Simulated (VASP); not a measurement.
# CoO (C2/m) in VASP: settings compared, part 2 of 2

VASP 6.6.1. The steps go on from the part before.

## 4. Single point, revPBE+D4+U, collinear spin, ferromagnetic start (10.02 Å³/atom)

This run uses another cell than the first one, of 10.02 Å³/atom.

INCAR reads:

```
SYSTEM = CoO
PREC = Accurate
ENCUT = 600
EDIFF = 1E-6
ISMEAR = 0
SIGMA = 0.05
LREAL = .False.
LASPH = .True.
NELM = 200
ALGO = Normal
ISIF = 2
LWAVE = .False.
LCHARG = .True.
ISPIN = 2
MAGMOM = 2.88 0.24
LORBIT = 11
LMAXMIX = 4
LDAU = .True.
LDAUTYPE = 2
LDAUL = 2 -1
LDAUU = 3.3 0
LDAUJ = 0 0
LDAUPRINT = 1
GGA = RE
IVDW = 13
LELF = .True.
LVHAR = .True.
NBANDS = 18
GGA_COMPAT = .False.
```

KPOINTS reads:

```
regular mesh
0
Gamma
  10 10 10
  0 0 0
```

POSCAR reads:

```
CoO
1.0
   -1.5319369453      1.5323792547      2.1653973750
    1.5018999602     -1.5323792547      2.1439273731
    1.5319369453      1.5323792547     -2.1653973750
Co O
1 1
Direct
    0.0000000000      0.0000000000      0.0000000000
    0.5000000000      0.5000000000      0.0000000000
```

Run with:

```console
$ cat potpaw_PBE.64/Co/POTCAR potpaw_PBE.64/O/POTCAR > POTCAR
$ mpirun -np 1 vasp_std > vasp.out
```

Run time: 9.1 min. Hardware: 1 thread of Oxide Virtual Turin-like, shared host; peak memory 0.27 GiB.

Results (log left out):

| Item | Value |
| --- | --- |
| Free energy | -11.8344 eV |
| Pressure | -7.8 GPa |
| Band gap on the k mesh | zero (filled and empty bands overlap) |
| Net moment | 3.00 μB per cell |
| Site moments | Co +2.73; O +0.25 μB |
| Valence electrons inside the program's atomic spheres | Co 7.74; O 4.99 |
| Dispersion energy per atom | -0.518 eV |

Stress tensor (GPa, compression positive):
```
-8.04  0.00 -0.31
 0.00 -7.68  0.00
-0.31  0.00 -7.79
```

Levels at points of the mesh, in eV from the Fermi level:
Spin up:
| k point | band 7 | band 8 | band 9 | band 10 | band 11 | band 12 |
| --- | --- | --- | --- | --- | --- | --- |
| (0.00, 0.00, 0.00) | -2.65 | -2.65 | -2.53 | 1.07 | 16.98 | 16.99 |
| (0.50, 0.00, 0.00) | -3.08 | -0.57 | -0.52 | 5.27 | 9.22 | 13.38 |
| (0.00, 0.50, 0.00) | -2.58 | -0.55 | -0.54 | 5.19 | 9.44 | 13.16 |
| (0.50, 0.50, 0.00) | -3.86 | -3.73 | -3.34 | 5.81 | 9.94 | 10.98 |
| (0.50, 0.00, 0.50) | -3.08 | -0.57 | -0.52 | 5.27 | 9.22 | 13.36 |
| (0.50, 0.50, 0.50) | -3.86 | -3.73 | -3.34 | 5.81 | 9.95 | 10.97 |
Spin down:
```
           k point  band 2  band 3  band 4  band 5  band 6  band 7  band 8  band 9  band 10  band 11
(0.00, 0.00, 0.00)   -2.53   -2.17   -2.17   -2.07   -0.85   -0.85    1.58    1.59     1.61    16.82
(0.50, 0.00, 0.00)   -7.03   -3.98   -3.73   -1.49   -0.03    0.49    3.72    3.84     5.52    10.05
(0.00, 0.50, 0.00)   -7.22   -4.02   -4.02   -1.15    0.40    0.40    3.73    3.73     5.44    10.19
(0.50, 0.50, 0.00)   -5.85   -3.40   -3.30   -2.73   -0.56    0.22    2.14    2.34     6.81    10.34
(0.50, 0.00, 0.50)   -7.02   -3.98   -3.73   -1.49   -0.03    0.49    3.73    3.83     5.52    10.05
(0.50, 0.50, 0.50)   -5.85   -3.41   -3.30   -2.74   -0.55    0.22    2.14    2.33     6.81    10.35
```

Eigenvalues of the final occupation matrices:
| site | spin | trace | eigenvalues |
| --- | --- | --- | --- |
| site 1 d | 1 | 4.92 | 0.97 0.97 0.97 1.01 1.01 |
| site 1 d | 2 | 2.22 | 0.12 0.12 0.51 0.51 0.96 |

Caveat: the cell stands under tension; the PAW data sets were made with another functional, which shifts forces and pressure a little; a cell with one magnetic atom can't hold antiferromagnetic order, which such compounds often take. The state reached can hang on the start; a lower one may exist.

## 5. Single point, PBE+D3(BJ)+U, collinear spin, ferromagnetic start (10.08 Å³/atom)

This run uses another cell than the first one, of 10.08 Å³/atom.

INCAR reads:

```
ALGO     = Normal         # electronic algorithm
EDIFF    = 1E-6           # SCF threshold, eV
ENCUT    = 600            # plane-wave cutoff, eV
GGA      = PE             # functional
GGA_COMPAT= False        
ISIF     = 2              # what is computed and relaxed
ISMEAR   = 0              # smearing method
ISPIN    = 2              # spin polarisation
IVDW     = 12             # dispersion correction
LASPH    = True           # aspherical terms in the spheres
LCHARG   = True           # write CHGCAR
LDAU     = True           # DFT+U
LDAUJ    = 0 0          
LDAUL    = 2 -1           # shell
LDAUPRINT= 1            
LDAUTYPE = 2            
LDAUU    = 3.3 0          # U, eV
LELF     = True           # ELF
LMAXMIX  = 4              # l up to which the mixer works
LORBIT   = 11             # projections on sites
LREAL    = False          # projectors in reciprocal space
LVHAR    = True         
LWAVE    = False          # write WAVECAR
MAGMOM   = 2.88 0.24      # initial moments
NBANDS   = 18             # bands
NELM     = 200            # most SCF steps
PREC     = Accurate       # precision mode
SIGMA    = 0.05           # smearing width, eV
```

KPOINTS reads:

```
k-points
0
Gamma
  10 10 10
```

POSCAR reads:

```
CoO
1.0
   -1.5348896584      1.5351111217      2.1695965469
    1.5062686100     -1.5351111217      2.1491270511
    1.5348896584      1.5351111217     -2.1695965469
Co O
1 1
Direct
    0.0000000000      0.0000000000      0.0000000000
    0.5000000000      0.5000000000      0.0000000000
```

Run with:

```console
$ cat potpaw_PBE.64/Co/POTCAR potpaw_PBE.64/O/POTCAR > POTCAR
$ mpirun -np 1 vasp_std > vasp.out
```

It took 12 min on 1 thread of Oxide Virtual Turin-like, shared host; peak memory 0.29 GiB.

It converged, with:

* Free energy: -11.9757 eV
* Pressure: -11.1 GPa
* Band gap on the k mesh: zero (filled and empty bands overlap)
* Net moment: 3.00 μB per cell
* Site moments: Co +2.73; O +0.25 μB
* Valence electrons inside the program's atomic spheres: Co 7.74; O 4.98
* Dispersion energy per atom: -0.247 eV

Stress tensor (GPa, compression positive):
```
-11.30   0.00  -0.31
  0.00 -10.90   0.00
 -0.31   0.00 -11.05
```

Levels at points of the mesh, in eV from the Fermi level:
Spin up:
```csv
k point,band 5,band 6,band 7,band 8,band 9,band 10,band 11,band 12,band 13,band 14
"(0.00, 0.00, 0.00)",-4.64,-3.95,-2.61,-2.61,-2.50,1.01,16.93,16.93,16.93,17.50
"(0.50, 0.00, 0.00)",-4.06,-3.56,-3.04,-0.55,-0.50,5.21,9.11,13.28,13.52,19.51
"(0.00, 0.50, 0.00)",-4.10,-4.10,-2.54,-0.53,-0.52,5.13,9.32,13.07,13.09,19.48
"(0.50, 0.50, 0.00)",-4.05,-3.83,-3.82,-3.70,-3.29,5.71,9.85,10.93,15.36,15.63
"(0.50, 0.00, 0.50)",-4.06,-3.56,-3.04,-0.55,-0.50,5.21,9.12,13.27,13.53,19.51
"(0.50, 0.50, 0.50)",-4.05,-3.83,-3.82,-3.70,-3.29,5.71,9.86,10.93,15.35,15.62
```
Spin down:
| k point | band 3 | band 4 | band 5 | band 6 | band 7 | band 8 | band 9 | band 10 |
| --- | --- | --- | --- | --- | --- | --- | --- | --- |
| (0.00, 0.00, 0.00) | -2.14 | -2.14 | -2.05 | -0.84 | -0.84 | 1.53 | 1.53 | 1.55 |
| (0.50, 0.00, 0.00) | -3.95 | -3.70 | -1.45 | -0.03 | 0.49 | 3.66 | 3.77 | 5.49 |
| (0.00, 0.50, 0.00) | -3.98 | -3.98 | -1.12 | 0.39 | 0.39 | 3.67 | 3.67 | 5.42 |
| (0.50, 0.50, 0.00) | -3.37 | -3.27 | -2.69 | -0.55 | 0.22 | 2.07 | 2.27 | 6.68 |
| (0.50, 0.00, 0.50) | -3.95 | -3.70 | -1.46 | -0.03 | 0.49 | 3.67 | 3.77 | 5.49 |
| (0.50, 0.50, 0.50) | -3.37 | -3.27 | -2.69 | -0.54 | 0.22 | 2.08 | 2.27 | 6.68 |

Eigenvalues of the final occupation matrices:
```csv
site,spin,trace,eigenvalues
site 1 d,1,4.92,0.97 0.97 0.97 1.01 1.01
site 1 d,2,2.22,0.12 0.12 0.51 0.51 0.96
```

Caveat: the cell stands under tension; a cell with one magnetic atom can't hold antiferromagnetic order, which such compounds often take.

## 6. The runs side by side

```tsv
level	cell	gap on the mesh (eV)	pressure (GPa)	moment (μB)
PBE+D3(BJ)+U	a = 3.048, b = 3.020 Å, angles 120.3, 120.0, 90.0°, 2 atoms	none	-8.1	3.00
PBE+D3(BJ)+U	a = 3.049, b = 3.020 Å, angles 120.3, 120.0, 90.0°, 2 atoms	none	-8.2	3.00
revPBE+D4+U	a = 3.063, b = 3.033 Å, angles 120.3, 120.0, 90.0°, 2 atoms	none	-7.8	3.00
PBE+D3(BJ)+U	a = 3.069, b = 3.040 Å, angles 120.3, 120.0, 90.0°, 2 atoms	none	-11.1	3.00
```

Alike in all rows: task single point; potentials or basis VASP PAW PBE potentials, release 64 (Co, O); spin collinear, ferromagnetic start; Co d U = 3.3 eV; k mesh 10 × 10 × 10; cutoff (eV) 600; smearing gaussian 0.05 eV.

Caveats: the cell stands under tension; a cell with one magnetic atom can't hold antiferromagnetic order, which such compounds often take; the PAW data sets were made with another functional, which shifts forces and pressure a little (at least some runs).

Total energies depend on the potentials used, so only differences within one code and one set of settings carry meaning.
